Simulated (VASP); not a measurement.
# ZnS (F-43m) in VASP: a series of runs, part 2 of 2

VASP 6.6.1. Earlier steps stand in the parts before.

### 3 Single point, PBE

This run uses another cell than the first one, of 20.16 Å³/atom.

Input file INCAR:

```
SYSTEM = ZnS
PREC = Accurate ; ENCUT = 500
EDIFF = 1E-6 ; ISMEAR = 0
SIGMA = 0.02 ; LREAL = .False.
LASPH = .True. ; NELM = 120
ALGO = Normal ; ISIF = 2
LWAVE = .False. ; LCHARG = .False.
GGA = PE ; NBANDS = 16
GGA_COMPAT = .False.
```

Input file KPOINTS:

```
regular mesh
0
Gamma
  10 10 10
  0 0 0
```

Input file POSCAR:

```
ZnS
1.0
    0.0000000000      2.7217912441      2.7217912441
    2.7217912441      0.0000000000      2.7217912441
    2.7217912441      2.7217912441      0.0000000000
Zn S
1 1
Direct
    0.2500000000      0.2500000000      0.2500000000
    0.0000000000      0.0000000000      0.0000000000
```

Potentials or basis: VASP PAW PBE potentials, release 64 (Zn, S).

Command:

```console
> cat potpaw_PBE.64/Zn/POTCAR potpaw_PBE.64/S/POTCAR > POTCAR
> mpirun -np 1 vasp_std > vasp.out
```

OUTCAR:

```text
SYSTEM = ZnS
   PREC = Accurate
   ENCUT = 500
   EDIFF = 1E-6
   ISMEAR = 0
   LREAL = .False.
   LASPH = .True.
   NELM = 120
   ISIF = 2
   GGA = PE

 ion  position               nearest neighbor table
   1  0.250  0.250  0.250-   2 2.36   2 2.36   2 2.36   2 2.36
   2  0.000  0.000  0.000-   1 2.36   1 2.36   1 2.36   1 2.36

  LATTYP: Found a face centered cubic cell.
 ALAT       =     5.4435824882

  Lattice vectors:

 A1 = (   0.0000000000,   2.7217912441,   2.7217912441)
 A2 = (   2.7217912441,   0.0000000000,   2.7217912441)
 A3 = (   2.7217912441,   2.7217912441,   0.0000000000)

Analysis of symmetry for initial positions (statically):
=====================================================================
 Subroutine PRICEL returns:
 Original cell was already a primitive cell.

 Routine SETGRP: Setting up the symmetry group for a
 face centered cubic supercell.

 Subroutine GETGRP returns: Found 24 space group operations
 (whereof 24 operations were pure point group operations)
 out of a pool of 48 trial point group operations.

The static configuration has the point symmetry T_d .

Analysis of symmetry for dynamics (positions and initial velocities):
[... 162 lines left out ...]
 cond. band min:       3.9237985539   @ k =   0.0000   0.0000   0.0000
 fundamental gap:      2.0183685425
 Fermi energy:         2.0475250949

 k-point     1 :       0.0000    0.0000    0.0000
  band No.  band energies     occupation
      1     -11.0848      2.00000
      2      -4.3495      2.00000
      3      -4.3495      2.00000
      4      -4.3495      2.00000
      5      -3.8770      2.00000
      6      -3.8770      2.00000
[... 433 lines left out ...]
      3      -4.1157      2.00000
      4      -4.1061      2.00000
      5      -3.8504      2.00000
      6      -3.8232      2.00000
[... 8 lines left out ...]
     15      15.2348      0.00000
     16      17.6074      0.00000

 [... further k-points ...]

------------------------ aborting loop because EDIFF is reached ----------------------------------------

  FORCE on cell =-STRESS in cart. coord.  units (eV):
  Direction    XX          YY          ZZ          XY          YZ          ZX
  --------------------------------------------------------------------------------------
  -------------------------------------------------------------------------------------
  Total        0.0350405      0.0350405      0.0350405      0.0000000      0.0000000     -0.0000000
  in kB        1.3921525      1.3921525      1.3921525      0.0000000      0.0000000     -0.0000000
  external PRESSURE =       1.3921525 kB  Pullay stress =       0.0000000 kB

 VOLUME and BASIS-vectors are now :
 -----------------------------------------------------------------------------
  energy-cutoff  :      500.00
  volume of cell :       40.33
      direct lattice vectors                 reciprocal lattice vectors
     0.000000000  2.721791244  2.721791244    -0.183702553  0.183702553  0.183702553
     2.721791244  0.000000000  2.721791244     0.183702553 -0.183702553  0.183702553
     2.721791244  2.721791244  0.000000000     0.183702553  0.183702553 -0.183702553

 POSITION                                       TOTAL-FORCE (eV/Angst)
 -----------------------------------------------------------------------------------
      1.36090      1.36090      1.36090         0.000000      0.000000     -0.000000
      0.00000      0.00000      0.00000        -0.000000     -0.000000      0.000000
 -----------------------------------------------------------------------------------
    total drift:                               -0.000000     -0.000000     -0.000000

  FREE ENERGIE OF THE ION-ELECTRON SYSTEM (eV)
  ---------------------------------------------------
  free  energy   TOTEN  =        -6.8523516813 eV

  energy  without entropy=       -6.8523516813  energy(sigma->0) =       -6.85235168
```

OSZICAR:

```text
N       E                     dE             d eps       ncg     rms          rms(c)
DAV:   1     0.805316091268E+02    0.80532E+02   -0.83467E+03  1504   0.127E+03
DAV:   2    -0.225531784197E+01   -0.82787E+02   -0.76710E+02  1744   0.254E+02
DAV:   3    -0.723143135772E+01   -0.49761E+01   -0.49555E+01  1840   0.591E+01
DAV:   4    -0.727885687631E+01   -0.47426E-01   -0.47410E-01  1904   0.611E+00
DAV:   5    -0.727935597234E+01   -0.49910E-03   -0.49908E-03  1872   0.586E-01    0.659E+00
DAV:   6    -0.687202264878E+01    0.40733E+00   -0.73533E-01  2264   0.296E+01    0.517E+00
DAV:   7    -0.685263258152E+01    0.19390E-01   -0.24380E-01  1816   0.439E+00    0.266E+00
DAV:   8    -0.685191482539E+01    0.71776E-03   -0.49285E-03  1840   0.789E-01    0.696E-01
DAV:   9    -0.685218518199E+01   -0.27036E-03   -0.11939E-03  1896   0.278E-01    0.100E-01
DAV:  10    -0.685235866694E+01   -0.17348E-03   -0.22673E-04  1824   0.143E-01    0.571E-02
DAV:  11    -0.685235087012E+01    0.77968E-05   -0.35894E-05  1704   0.899E-02    0.700E-03
DAV:  12    -0.685235168130E+01   -0.81118E-06   -0.43354E-06  2064   0.212E-02
   1 F= -.68523517E+01 E0= -.68523517E+01  d E =-.404977E-26
```

Wall time 20 s (1 thread of Intel Xeon 8481C, shared host); peak memory 0.17 GiB.

Results:

| Quantity | Value |
| --- | --- |
| Free energy | -6.8524 eV |
| Pressure | 0.1 GPa |
| Band gap on the k mesh | 2.02 eV |

Levels at points of the mesh, in eV from the valence-band top:
```csv
k point,band 6,band 7,band 8,band 9,band 10,band 11,band 12,band 13
"(0.00, 0.00, 0.00)",-5.78,0.00,0.00,0.00,2.02,6.41,6.41,6.41
"(0.50, 0.00, 0.00)",-5.59,-5.15,-0.83,-0.83,3.27,6.94,6.94,8.79
"(0.50, 0.50, 0.00)",-5.57,-4.47,-2.14,-2.14,3.46,4.07,10.83,11.82
```

### 4 Single point, PBE

This run uses another cell than the first one, of 20.16 Å³/atom.

Input file INCAR:

```
  PREC = Accurate
  ENCUT = 500
  EDIFF = 1E-6
  ISMEAR = 0
  SIGMA = 0.02
  LREAL = F
  LASPH = T
  NELM = 120
  ALGO = Normal
  ISIF = 2
  LWAVE = F
  LCHARG = T
  GGA = PE
  LELF = T
  LVHAR = T
  NBANDS = 16
  GGA_COMPAT = F
```

Input file KPOINTS:

```
Automatic mesh
0
Gamma
  8 8 8
```

POSCAR is that of step 3.

Command:

```console
> cat potpaw_PBE.64/Zn/POTCAR potpaw_PBE.64/S/POTCAR > POTCAR
> mpirun -np 1 vasp_std > vasp.out
```

Wall time 16 s (1 thread of Intel Xeon 8481C, shared host); peak memory 0.16 GiB.

The run converged. Its results:

- Free energy: -6.8521 eV
- Pressure: 0.1 GPa
- Band gap on the k mesh: 2.02 eV

Levels at points of the mesh, in eV from the valence-band top:
| k point | band 7 | band 8 | band 9 | band 10 | band 11 | band 12 |
| --- | --- | --- | --- | --- | --- | --- |
| (0.00, 0.00, 0.00) | 0.00 | 0.00 | 0.00 | 2.02 | 6.41 | 6.41 |
| (0.50, 0.00, 0.00) | -5.15 | -0.83 | -0.83 | 3.27 | 6.94 | 6.94 |
| (0.50, 0.50, 0.00) | -4.47 | -2.14 | -2.14 | 3.46 | 4.07 | 10.83 |

### 5 Summary

| task | cell | k mesh | gap on the mesh (eV) | pressure (GPa) |
| --- | --- | --- | --- | --- |
| relaxation of cell and atoms | relaxed from a = 3.821 Å, angles 60.0°, 2 atoms | 10 × 10 × 10 | 2.01 | 0.0 |
| single point | a = 3.849 Å, angles 60.0°, 2 atoms | 10 × 10 × 10 | 2.02 | 0.1 |
| single point | a = 3.849 Å, angles 60.0°, 2 atoms | 8 × 8 × 8 | 2.02 | 0.1 |

Alike in all rows: level PBE; potentials or basis VASP PAW PBE potentials, release 64 (Zn, S); no spin polarisation; cutoff (eV) 500; smearing gaussian 0.02 eV.

Total energies depend on the potentials used, so only differences within one code and one set of settings carry meaning.

### 6 Comparison with measurements

Step 3. Measured gap of ZnS: 3.85 eV (direct; 19 K; quoted in “Electronic, vibrational, and thermodynamic properties of ZnS (zincblende and rocksalt structure)”, 2009, arxiv:0911.5022). This calculation gives 2.02 eV (-1.83 eV). The value is that of PBE, without temperature or zero-point motion. Semilocal functionals fall short of measured gaps as a rule.

Step 4. Measured gap of ZnS: 3.85 eV (direct; 19 K; quoted in “Electronic, vibrational, and thermodynamic properties of ZnS (zincblende and rocksalt structure)”, 2009, arxiv:0911.5022). This calculation gives 2.02 eV (-1.83 eV). The value is that of PBE, without temperature or zero-point motion. Semilocal functionals fall short of measured gaps as a rule.
